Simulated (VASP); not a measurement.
# Ga2PN (Pmmm) in VASP: single point with PBE

Aim: the single point of Ga2PN with PBE.

All numbers are computed with VASP 6.6.1; they aren't measurements. Logs are shortened: lines on timing, memory, paths and dates and some standing lists are left out, and cuts for length are marked.

### Step 1. The cell of the first run

The structure is orthorhombic, space group Pmmm (No. 47). Conventional cell: a = 2.976 Å, b = 3.648 Å, c = 5.890 Å, α = 90.00°, β = 90.00°, γ = 90.00°. Ga (site symmetry mm2) has 2 N at 1.99 Å and 2 P at 2.44 Å and 1 Ga at 2.64 Å within 2.7 Å. P (site symmetry mmm) has 4 Ga at 2.44 Å and 2 P at 2.98 Å within 3.2 Å. Within 2.6 Å of N (site symmetry mmm) lie 4 Ga at 1.99 Å.

The cell was generated, and may not be a known phase.

### Step 2. Single point, PBE

Contents of INCAR:

```
SYSTEM = Ga2PN
  PREC = Accurate
  ENCUT = 600
  EDIFF = 1E-6
  ISMEAR = 0
  SIGMA = 0.15
  LREAL = .False.
  LASPH = .True.
  NELM = 120
  ALGO = Normal
  ISIF = 2
  LWAVE = .False.
  LCHARG = .False.
  GGA = PE
  NBANDS = 26
  GGA_COMPAT = .False.
```

Contents of KPOINTS:

```
regular mesh
0
Gamma
  4 4 3
  0 0 0
```

Contents of POSCAR:

```
Ga2PN
1.0
    3.6480381154      0.0000000000      0.0000000000
    0.0000000000      2.9763512118      0.0000000000
    0.0000000000      0.0000000000      5.8895687764
Ga P N
2 1 1
Direct
    0.0000000000      0.5000000000      0.2244503866
    0.0000000000      0.5000000000      0.7755496134
    0.5000000000      0.5000000000      0.5000000000
    0.0000000000      0.0000000000      0.0000000000
```

Potentials or basis: VASP PAW PBE potentials, release 64 (Ga_d, P, N).

The run is started by

```bash
$ cat potpaw_PBE.64/Ga_d/POTCAR potpaw_PBE.64/P/POTCAR potpaw_PBE.64/N/POTCAR > POTCAR
$ mpirun -np 1 vasp_std > vasp.out
```

OUTCAR:

```text
SYSTEM = Ga2PN
   PREC = Accurate
   ENCUT = 600
   EDIFF = 1E-6
   ISMEAR = 0
   LREAL = .False.
   LASPH = .True.
   NELM = 120
   ISIF = 2
   GGA = PE

 ion  position               nearest neighbor table
   1  0.000  0.500  0.224-   4 1.99   4 1.99   3 2.44   3 2.44   2 2.64
   2  0.000  0.500  0.776-   4 1.99   4 1.99   3 2.44   3 2.44   1 2.64
   3  0.500  0.500  0.500-   1 2.44   2 2.44   1 2.44   2 2.44
   4  0.000  0.000  0.000-   1 1.99   2 1.99   1 1.99   2 1.99

  LATTYP: Found a simple orthorhombic cell.
 ALAT       =     2.9763512118
 B/A-ratio  =     1.2256746116
 C/A-ratio  =     1.9787882401

  Lattice vectors:

 A1 = (   0.0000000000,  -2.9763512118,   0.0000000000)
 A2 = (   3.6480381154,   0.0000000000,   0.0000000000)
 A3 = (   0.0000000000,   0.0000000000,   5.8895687764)

Analysis of symmetry for initial positions (statically):
=====================================================================
 Subroutine PRICEL returns:
 Original cell was already a primitive cell.

 Routine SETGRP: Setting up the symmetry group for a
 simple orthorhombic supercell.

 Subroutine GETGRP returns: Found  8 space group operations
 (whereof  8 operations were pure point group operations)
 out of a pool of  8 trial point group operations.

The static configuration has the point symmetry D_2h.

Analysis of symmetry for dynamics (positions and initial velocities):
=====================================================================
 Subroutine PRICEL returns:
 Original cell was already a primitive cell.

 Routine SETGRP: Setting up the symmetry group for a
 simple orthorhombic supercell.

 Subroutine GETGRP returns: Found  8 space group operations
 (whereof  8 operations were pure point group operations)
 out of a pool of  8 trial point group operations.

The dynamic configuration has the point symmetry D_2h.

 Subroutine INISYM returns: Found  8 space group operations
 (whereof  8 operations are pure point group operations),
 and found     1 'primitive' translations

----------------------------------------------------------------------------------------

                                     Primitive cell

  volume of cell :      63.9480

  direct lattice vectors                    reciprocal lattice vectors
     3.648038115  0.000000000  0.000000000     0.274119943  0.000000000  0.000000000
     0.000000000  2.976351212  0.000000000     0.000000000  0.335981855  0.000000000
     0.000000000  0.000000000  5.889568776     0.000000000  0.000000000  0.169791718
[... 81 lines left out ...]
   EDIFF  = 0.1E-05   stopping-criterion for ELM
   LREAL  =      F    real-space projection
   EDIFFG = 0.1E-04   stopping-criterion for IOM
   NSW    =      0    number of steps for IOM
   IBRION =     -1    ionic relax: 0-MD 1-quasi-New 2-CG
   NFREE  =      0    steps in history (QN), initial steepest desc. (CG)
   ISIF   =      2    stress and relaxation
   ISYM   =      2    0-nonsym 1-usesym 2-fastsym
   POTIM  = 0.5000    time-step for ionic-motion
   TEBEG  =    0.0;   TEEND  =   0.0 temperature during run
   PSTRESS=    0.0 pullay stress
   NELECT =      36.0000    total number of electrons
   NUPDOWN=      -1.0000    fix difference up-down
   EMIN   =  10.00;   EMAX   =-10.00  energy-range for DOS
   EFERMI =   0.00;   METHOD = LEGACY
   ISMEAR =     0;   SIGMA  =   0.15  broadening in eV -4-tet -1-fermi 0-gaus
   EFERMI_NEDOS =   21; number of points for ismear=-14 and -15
   IALGO  =     38    algorithm
   IMIX   =      4    mixing-type and parameters
     AMIX     =   0.40;   BMIX     =  1.00
     AMIX_MAG =   1.60;   BMIX_MAG =  1.00
  volume/ion in A,a.u.               =      15.99       107.89
  Fermi-wavevector in a.u.,A,eV,Ry     =   1.351761  2.554458 24.861360  1.827258
  Thomas-Fermi vector in A             =   2.479156
   LORBIT       =      0    0 simple, 1 ext, 2 COOP (PROOUT), +10 PAW based schemes
   GGA     = PE    functional components
   LHFCALC =     F    Hartree Fock is set to
   AEXX    =    0.0000 exact exchange contribution
   IVDW    =     0    specifies the selected vdW correction
   LEPSILON=     F    determine dielectric tensor
   LRPA    =     F    only Hartree local field effects (RPA)
 non-spin polarized calculation
 Gauss-broadening in eV      SIGMA  =   0.15
  energy-cutoff  :      600.00
  volume of cell :       63.95
 maximum number of plane-waves:      2156
 NGX is ok and might be reduce to    30
   NGX = 15   NGY = 11   NGZ = 23

 number of electron      36.0000000 magnetization

 Free energy of the ion-electron system (eV)
  ---------------------------------------------------
  ext. energy  EPLUGINS =         0.00000000
  ---------------------------------------------------
  free energy    TOTEN  =       -19.03106440 eV

  energy without entropy =      -19.02272782  energy(sigma->0) =      -19.02689611

 E-fermi :   5.7248     XC(G=0): -10.5504

 val. band max:        5.6874424506   @ k =   0.5000   0.2500   0.0000
 cond. band min:       5.8308143448   @ k =   0.2500   0.0000   0.3333
 fundamental gap:      0.1433718942
 Fermi energy:         5.7247819817

 k-point     1 :       0.0000    0.0000    0.0000
  band No.  band energies     occupation
      1     -11.0218      2.00000
      2      -9.7752      2.00000
      3      -9.7487      2.00000
      4      -9.7116      2.00000
      5      -9.6737      2.00000
      6      -9.4907      2.00000
[... 511 lines left out ...]
     25      12.5103      0.00000
     26      15.2075      0.00000

------------------------ aborting loop because EDIFF is reached ----------------------------------------

  FORCE on cell =-STRESS in cart. coord.  units (eV):
  Direction    XX          YY          ZZ          XY          YZ          ZX
  --------------------------------------------------------------------------------------
  -------------------------------------------------------------------------------------
  Total        0.1720959     -0.0603751      0.2723071     -0.0000000      0.0000000      0.0000000
  in kB        4.3117553     -1.5126594      6.8224846     -0.0000000      0.0000000      0.0000000
  external PRESSURE =       3.2071935 kB  Pullay stress =       0.0000000 kB

 VOLUME and BASIS-vectors are now :
 -----------------------------------------------------------------------------
  energy-cutoff  :      600.00
  volume of cell :       63.95
      direct lattice vectors                 reciprocal lattice vectors
     3.648038115  0.000000000  0.000000000     0.274119943  0.000000000  0.000000000
     0.000000000  2.976351212  0.000000000     0.000000000  0.335981855  0.000000000
     0.000000000  0.000000000  5.889568776     0.000000000  0.000000000  0.169791718

 POSITION                                       TOTAL-FORCE (eV/Angst)
 -----------------------------------------------------------------------------------
      0.00000      1.48818      1.32192         0.000000      0.000000      0.052422
      0.00000      1.48818      4.56765         0.000000      0.000000     -0.052422
      1.82402      1.48818      2.94478         0.000000      0.000000      0.000000
      0.00000      0.00000      0.00000         0.000000      0.000000      0.000000
 -----------------------------------------------------------------------------------
    total drift:                                0.000000      0.000000      0.000000

  FREE ENERGIE OF THE ION-ELECTRON SYSTEM (eV)
  ---------------------------------------------------
  free  energy   TOTEN  =       -19.0310643989 eV

  energy  without entropy=      -19.0227278241  energy(sigma->0) =      -19.02689611
```

It took 33 s on 1 thread of Intel Xeon 8481C, shared host; peak memory 0.19 GiB.

What came out:

- Free energy: -19.0311 eV
- Pressure: 0.3 GPa
- Largest force: 0.052 eV/Å
- Band gap on the k mesh: zero (bands 18 and 19 overlap by 3.12 eV)

Forces in eV/Å, atoms in the order of the input:
```
Ga   0.000  0.000  0.052
Ga   0.000  0.000 -0.052
P    0.000  0.000  0.000
N    0.000  0.000  0.000
```

Caveat: the k points lie up to 0.53 Å⁻¹ apart, too coarse for converged energies and pressures of a metal.

The gap in the log of VASP goes by the Fermi energy; the results here count the filled bands.